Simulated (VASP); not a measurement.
Wanted: the native input for a VASP 6.6.1 run.

* Task: single point
* Functional: r2SCAN
* Potentials or basis: VASP PAW PBE potentials, release 64 (Pd)
* Cutoff: 550 eV
* k mesh: 19 × 19 × 19
* Occupations: fermi-dirac, width 0.08 eV
* Spin: no spin polarisation
* Dipole correction: no
* Further INCAR settings: ALGO = Normal; EDIFF = 1e-06; NBANDS = 11

The system is Pd.

```
Pd
1.0
     0.00000    1.95510    1.95510
     1.95510    0.00000    1.95510
     1.95510    1.95510    0.00000
Pd
1
Direct
  0.00000 0.00000 0.00000
```

The input as run:

POSCAR

```
Pd
1.0
    0.0000000000      1.9550993626      1.9550993626
    1.9550993626      0.0000000000      1.9550993626
    1.9550993626      1.9550993626      0.0000000000
Pd
1
Direct
    0.0000000000      0.0000000000      0.0000000000
```

INCAR.step1

```
PREC = Accurate ; ENCUT = 550
ISMEAR = -1 ; SIGMA = 0.08
LREAL = F ; LASPH = T
NELM = 120 ; NBANDS = 11
GGA = PE ; ALGO = Normal
EDIFF = 1E-5 ; LWAVE = T
LCHARG = F ; GGA_COMPAT = F
```

INCAR.step2

```
PREC = Accurate ; ENCUT = 550
EDIFF = 1E-6 ; ISMEAR = -1
SIGMA = 0.08 ; LREAL = F
LASPH = T ; NELM = 120
ALGO = Normal ; ISIF = 2
LWAVE = F ; LCHARG = F
METAGGA = R2SCAN ; LMIXTAU = T
NBANDS = 11 ; ISTART = 1
GGA_COMPAT = F
```

KPOINTS

```
regular mesh
0
Gamma
  19 19 19
```

Potentials or basis: VASP PAW PBE potentials, release 64 (Pd).

Run with:

```bash
$ cat potpaw_PBE.64/Pd/POTCAR > POTCAR
$ cp INCAR.step1 INCAR
$ mpirun -np 1 vasp_std > vasp.out
$ cp INCAR.step2 INCAR
$ mpirun -np 1 vasp_std > vasp.out
```

Results of the run:

```yaml
Pressure: 0.6 GPa
Band_gap_on_the_k_mesh: zero (bands 5 and 6 overlap by 1.62 eV)
```

Caveat: the PAW data sets were made with another functional, which shifts forces and pressure a little.

Run time: 84 s on 1 thread of Intel Xeon 8481C, on a shared host, peak memory 0.17 GiB.
